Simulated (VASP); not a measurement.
# Mn2As2H in VASP: single point with LDA

Aim: the single point of Mn2As2H with LDA.

All numbers are computed with VASP 6.6.1; they aren't measurements. Logs are shortened: lines on timing, memory, paths and dates and some standing lists are left out, and cuts for length are marked.

### 1 The cell of the first run

The cell holds a disordered packing, 10 atoms: a = 5.236 Å, b = 6.101 Å, c = 5.793 Å, α = 96.97°, β = 83.41°, γ = 103.40°.

### 2 Single point, LDA

POSCAR reads:

```
Mn2As2H
1.0
    5.0827270000     -1.1321640000      0.5501790000
   -0.1657300000      6.0721270000      0.5676730000
   -0.2033580000     -1.2409180000      5.6551220000
Mn As H
4 4 2
Direct
    0.6536900000      0.3916740000      0.6163970000
    0.4520540000      0.2980070000      0.0895320000
    0.3486180000      0.6876120000      0.4670380000
    0.0578460000      0.1872930000      0.7571400000
    0.8504100000      0.9506440000      0.3489250000
    0.5976020000      0.8968690000      0.9130080000
    0.0170260000      0.7082080000      0.8806770000
    0.9679440000      0.4141870000      0.1970190000
    0.6664630000      0.6513060000      0.0929700000
    0.2893900000      0.2748460000      0.4407110000
```

INCAR.step1 reads:

```
SYSTEM = Mn2As2H
  ALGO = Normal
  EDIFF = 1E-6
  ENCUT = 520
  GGA = CA
  ISIF = 2
  ISMEAR = -1
  LASPH = .TRUE.
  LCHARG = .TRUE.
  LMAXMIX = 4
  LREAL = .FALSE.
  LWAVE = .FALSE.
  NBANDS = 48
  NELM = 100
  PREC = Accurate
  SIGMA = 0.1
```

KPOINTS.step1 reads:

```
Automatic mesh
0
Gamma
  4 3 3
  0.5 0.5 0.5
```

INCAR.step2 reads:

```
SYSTEM = Mn2As2H
  ALGO = Normal
  EDIFF = 1E-6
  ENCUT = 520
  GGA = CA
  ICHARG = 11
  ISIF = 2
  ISMEAR = -5
  LASPH = .TRUE.
  LCHARG = .FALSE.
  LMAXMIX = 4
  LORBIT = 11
  LREAL = .FALSE.
  LWAVE = .FALSE.
  NEDOS = 2001
  NELM = 100
  PREC = Accurate
  SIGMA = 0.1
```

KPOINTS.step2 reads:

```
k-points
0
G
  6 5 5
  0 0 0
```

Potentials or basis: VASP PAW LDA potentials, release 64 (Mn_pv, As, H).

Run with:

```
> cat potpaw_LDA.64/Mn_pv/POTCAR potpaw_LDA.64/As/POTCAR potpaw_LDA.64/H/POTCAR > POTCAR
> cp INCAR.step1 INCAR
> cp KPOINTS.step1 KPOINTS
> mpirun -np 1 vasp_std > vasp.out
> cp INCAR.step2 INCAR
> cp KPOINTS.step2 KPOINTS
> mpirun -np 1 vasp_std > vasp.out
```

OUTCAR:

```text
SYSTEM = Mn2As2H
   EDIFF = 1E-6
   ENCUT = 520
   GGA = CA
   ICHARG = 11
   ISIF = 2
   ISMEAR = -5
   LASPH = .TRUE.
   LORBIT = 11
   LREAL = .FALSE.
   NELM = 100
   PREC = Accurate

 ion  position               nearest neighbor table
   1  0.654  0.392  0.616-   8 2.77   7 2.82   2 2.90   4 2.93   3 2.93   4 3.13
   2  0.452  0.298  0.090-   8 2.75   8 2.77   6 2.77   4 2.89   1 2.90   3 3.13
   3  0.349  0.688  0.467-   8 2.78   7 2.80   5 2.80   1 2.93   6 3.03   2 3.13
   4  0.058  0.187  0.757-   6 2.77   8 2.79   5 2.81   2 2.89   1 2.93   7 3.05   1 3.13
   5  0.850  0.951  0.349-   3 2.80   4 2.81
   6  0.598  0.897  0.913-   7 2.68   4 2.77   2 2.77   3 3.03
   7  0.017  0.708  0.881-   8 2.67   6 2.68   3 2.80   1 2.82   4 3.05
   8  0.968  0.414  0.197-   7 2.67   2 2.75   2 2.77   1 2.77   3 2.78   4 2.79
   9  0.666  0.651  0.093-
  10  0.289  0.275  0.441-

  LATTYP: Found a triclinic cell.
 ALAT       =    12.1112203679
 B/A-ratio  =     1.1665427156
 C/A-ratio  =     1.0318901605
 COS(alpha) =     0.0000237781
 COS(beta)  =     0.5758166016
 COS(gamma) =     0.8133454176

  Lattice vectors:

 A1 = (  -4.7512670000, -11.0120900000,  -1.6855250000)
 A2 = (   0.1281020000, -13.3851720000,   4.5197760000)
 A3 = (  -9.7963660000,  -2.5668810000,  -7.3231530000)

Analysis of symmetry for initial positions (statically):
=====================================================================
 Subroutine PRICEL returns:
 Original cell was already a primitive cell.

 Routine SETGRP: Setting up the symmetry group for a
 triclinic supercell.

 Subroutine GETGRP returns: Found  1 space group operations
 (whereof  1 operations were pure point group operations)
 out of a pool of  2 trial point group operations.

The static configuration has the point symmetry C_1 .

Analysis of symmetry for dynamics (positions and initial velocities):
=====================================================================
 Subroutine PRICEL returns:
 Original cell was already a primitive cell.

 Routine SETGRP: Setting up the symmetry group for a
 triclinic supercell.

 Subroutine GETGRP returns: Found  1 space group operations
 (whereof  1 operations were pure point group operations)
 out of a pool of  2 trial point group operations.

The dynamic configuration has the point symmetry C_1 .

 Subroutine INISYM returns: Found  1 space group operations
 (whereof  1 operations are pure point group operations),
 and found     1 'primitive' translations

----------------------------------------------------------------------------------------

                                     Primitive cell

  volume of cell :     177.9764

  direct lattice vectors                    reciprocal lattice vectors
     5.082727000 -1.132164000  0.550179000     0.196897193  0.004617368  0.008093617
    -0.165730000  6.072127000  0.567673000     0.032137960  0.162130056  0.036732296
    -0.203358000 -1.240918000  5.655122000    -0.022381931 -0.016724172  0.172356163

  length of vectors
     5.236277878  6.100856118  5.793240612     0.197117557  0.169317055  0.174606116

  position of ions in fractional coordinates (direct lattice)
     0.653690000  0.391674000  0.616397000
     0.452054000  0.298007000  0.089532000
     0.348618000  0.687612000  0.467038000
     0.057846000  0.187293000  0.757140000
     0.850410000  0.950644000  0.348925000
     0.597602000  0.896869000  0.913008000
     0.017026000  0.708208000  0.880677000
     0.967944000  0.414187000  0.197019000
     0.666463000  0.651306000  0.092970000
     0.289390000  0.274846000  0.440711000

  ion indices of the primitive-cell ions
   primitive index   ion index
                 1           1
                 2           2
                 3           3
                 4           4
                 5           5
                 6           6
                 7           7
                 8           8
                 9           9
                10          10

----------------------------------------------------------------------------------------

 KPOINTS: k-points

Automatic generation of k-mesh.
 Grid dimensions read from file:
 generate k-points for:    6    5    5

 Generating k-lattice:

  Cartesian coordinates                     Fractional coordinates (reciprocal lattice)
     0.032816199  0.000769561  0.001348936     0.166666667 -0.000000000  0.000000000
     0.006427592  0.032426011  0.007346459    -0.000000000  0.200000000  0.000000000
    -0.004476386 -0.003344834  0.034471233     0.000000000  0.000000000  0.200000000

  Length of vectors
     0.032852926  0.033863411  0.034921223

  Shift w.r.t. Gamma in fractional coordinates (k-lattice)
     0.000000000  0.000000000  0.000000000

 TETIRR: Found    448 inequivalent tetrahedra from      900

 Subroutine IBZKPT returns following result:
 ===========================================

 Found     76 irreducible k-points:

 Following reciprocal coordinates:
            Coordinates               Weight
  0.000000  0.000000  0.000000      1.000000
  0.166667  0.000000  0.000000      2.000000
  0.333333  0.000000  0.000000      2.000000
  0.500000  0.000000  0.000000      1.000000
 -0.000000  0.200000  0.000000      2.000000
  0.166667  0.200000  0.000000      2.000000
[... 16 lines left out ...]
  0.000000  0.200000  0.200000      2.000000
  0.166667  0.200000  0.200000      2.000000
 [... further k-points ...]
   k-points           NKPTS =     76   k-points in BZ     NKDIM =     76   number of bands    NBANDS=     44
   number of dos      NEDOS =   2001   number of ions     NIONS =     10
   total plane-waves  NPLWV =  92160
   dimension x,y,z NGX =    40 NGY =   48 NGZ =   48
   dimension x,y,z NGXF=    80 NGYF=   96 NGZF=   96
   ions per type =               4   4   2
   NGX,Y,Z   is equivalent  to a cutoff of  12.70, 13.08, 13.77 a.u.
   NGXF,Y,Z  is equivalent  to a cutoff of  25.40, 26.16, 27.55 a.u.
 SYSTEM =  Mn2As2H
   PREC   = accura    normal or accurate (medium, high low for compatibility)
   ISTART =      0    job   : 0-new  1-cont  2-samecut
   ICHARG =     11    charge: 1-file 2-atom 10-const
   ISPIN  =      1    spin polarized calculation?
   LNONCOLLINEAR =      F non collinear calculations
   LSORBIT =      F    spin-orbit coupling
   LASPH  =      T    aspherical Exc in radial PAW
   ENCUT  =  520.0 eV  38.22 Ry    6.18 a.u.   9.74 11.34 10.77*2*pi/ulx,y,z
   NELM   =    100;   NELMIN=  2; NELMDL=  0     # of ELM steps
   EDIFF  = 0.1E-05   stopping-criterion for ELM
   LREAL  =      F    real-space projection
   EDIFFG = 0.1E-04   stopping-criterion for IOM
   NSW    =      0    number of steps for IOM
   IBRION =     -1    ionic relax: 0-MD 1-quasi-New 2-CG
   NFREE  =      0    steps in history (QN), initial steepest desc. (CG)
   ISIF   =      2    stress and relaxation
   ISYM   =      2    0-nonsym 1-usesym 2-fastsym
   POTIM  = 0.5000    time-step for ionic-motion
   TEBEG  =    0.0;   TEEND  =   0.0 temperature during run
   PSTRESS=    0.0 pullay stress
   NELECT =      74.0000    total number of electrons
   NUPDOWN=      -1.0000    fix difference up-down
   EMIN   =  10.00;   EMAX   =-10.00  energy-range for DOS
   EFERMI =   0.00;   METHOD = LEGACY
   ISMEAR =    -5;   SIGMA  =   0.10  broadening in eV -4-tet -1-fermi 0-gaus
   EFERMI_NEDOS =   21; number of points for ismear=-14 and -15
   IALGO  =     38    algorithm
   IMIX   =      4    mixing-type and parameters
     AMIX     =   0.40;   BMIX     =  1.00
     AMIX_MAG =   1.60;   BMIX_MAG =  1.00
  volume/ion in A,a.u.               =      17.80       120.10
  Fermi-wavevector in a.u.,A,eV,Ry     =   1.221888  2.309033 20.313625  1.493009
  Thomas-Fermi vector in A             =   2.357054
   LORBIT       =     11    0 simple, 1 ext, 2 COOP (PROOUT), +10 PAW based schemes
   GGA     = CA    functional components
   LHFCALC =     F    Hartree Fock is set to
   AEXX    =    0.0000 exact exchange contribution
   IVDW    =     0    specifies the selected vdW correction
   LEPSILON=     F    determine dielectric tensor
   LRPA    =     F    only Hartree local field effects (RPA)
 non-spin polarized calculation
 Fermi weights with tetrahedron method with Bloechl corrections
  energy-cutoff  :      520.00
  volume of cell :      177.98
 maximum number of plane-waves:      4809

 number of electron      73.9999995 magnetization

 Free energy of the ion-electron system (eV)
  ---------------------------------------------------
  ext. energy  EPLUGINS =         0.00000000
  ---------------------------------------------------
  free energy    TOTEN  =       -55.26136077 eV

  energy without entropy =      -55.26136077  energy(sigma->0) =      -55.26136077

 E-fermi :   4.0371     XC(G=0): -10.4067

 val. band max:        4.0501670664   @ k =  -0.3333  -0.2000   0.4000
 cond. band min:       4.0142373921   @ k =   0.3333   0.2000   0.0000
 fundamental gap:     -0.0359296743
 Fermi energy:         4.0371003404

 k-point     1 :       0.0000    0.0000    0.0000
  band No.  band energies     occupation
      1     -43.3034      2.00000
      2     -43.2998      2.00000
      3     -43.2681      2.00000
      4     -43.2585      2.00000
      5     -43.2454      2.00000
      6     -43.2406      2.00000
[... 36 lines left out ...]
     43       4.5918      0.00000
     44       4.8060      0.00000
[... 1040 lines left out ...]
      4     -43.2591      2.00000
      5     -43.2465      2.00000
      6     -43.2372      2.00000
[... 36 lines left out ...]
     43       4.5911      0.00000
     44       4.6974      0.00000

 [... further k-points ...]
[... 5 lines left out ...]
  --------------------------------------------------------------------------------------
  -------------------------------------------------------------------------------------
  Total      -34.4515999    -25.7976955    -33.1393350     -2.1769161     -2.5276914      0.4850087
  in kB     -310.1398316   -232.2357444   -298.3265739    -19.5970116    -22.7547570      4.3661403
  external PRESSURE =    -280.2340499 kB  Pullay stress =       0.0000000 kB

 VOLUME and BASIS-vectors are now :
 -----------------------------------------------------------------------------
  energy-cutoff  :      520.00
  volume of cell :      177.98
      direct lattice vectors                 reciprocal lattice vectors
     5.082727000 -1.132164000  0.550179000     0.196897193  0.004617368  0.008093617
    -0.165730000  6.072127000  0.567673000     0.032137960  0.162130056  0.036732296
    -0.203358000 -1.240918000  5.655122000    -0.022381931 -0.016724172  0.172356163

 POSITION                                       TOTAL-FORCE (eV/Angst)
 -----------------------------------------------------------------------------------
      3.13227      0.87331      4.06779        -0.510335     -0.181754     -0.118706
      2.23007      1.18664      0.92420         0.448932      0.954965     -0.131283
      1.56300      3.20102      3.22330         0.395631     -1.367826      0.390407
      0.10900      0.13223      4.41987        -0.071586      0.514669     -0.036805
      4.09389      4.37664      2.98075        -0.807882      0.225364      1.993298
      2.70314      3.63635      6.00109        -0.001952      1.213083     -0.868370
     -0.20993      3.18820      5.39173         0.433183     -0.163325     -1.999364
      4.81109      1.17464      1.88183         0.489791     -0.637464      0.086176
      3.26060      3.08490      1.26216        -1.081115     -0.779473     -0.077957
      1.33572      0.79438      2.80751         0.705333      0.221762      0.762605
 -----------------------------------------------------------------------------------
    total drift:                               -0.036608      0.015861      0.006428

  FREE ENERGIE OF THE ION-ELECTRON SYSTEM (eV)
  ---------------------------------------------------
  free  energy   TOTEN  =       -55.2613607700 eV

  energy  without entropy=      -55.2613607700  energy(sigma->0) =      -55.26136077

 total charge

# of ion       s       p       d       tot
------------------------------------------
    1        0.236   6.115   4.929  11.280
    2        0.242   6.123   5.061  11.426
    3        0.219   6.093   5.122  11.434
    4        0.236   6.123   5.082  11.440
    5        1.325   1.228   0.031   2.583
    6        1.321   1.243   0.044   2.608
    7        1.317   1.262   0.049   2.629
    8        1.273   1.320   0.046   2.639
    9        0.407   0.017   0.000   0.424
   10        0.416   0.010   0.000   0.426
--------------------------------------------------
tot          6.990  29.534  20.365  56.889
```

Run time: 14 min. Hardware: 1 thread of AMD EPYC 7R43 (Zen 3), shared host; peak memory 0.52 GiB.

What came out:

| Property | Result |
| --- | --- |
| Valence electrons inside the program's atomic spheres | Mn 11.28, 11.43, 11.44 (each value once); As 2.58, 2.61, 2.63, 2.64; H 0.42, 0.43 |

Caveat: the k points lie up to 0.37 Å⁻¹ apart; the run has no spin polarisation. Spin polarisation is off, so any magnetic state and its effect on volume and gap are missing.
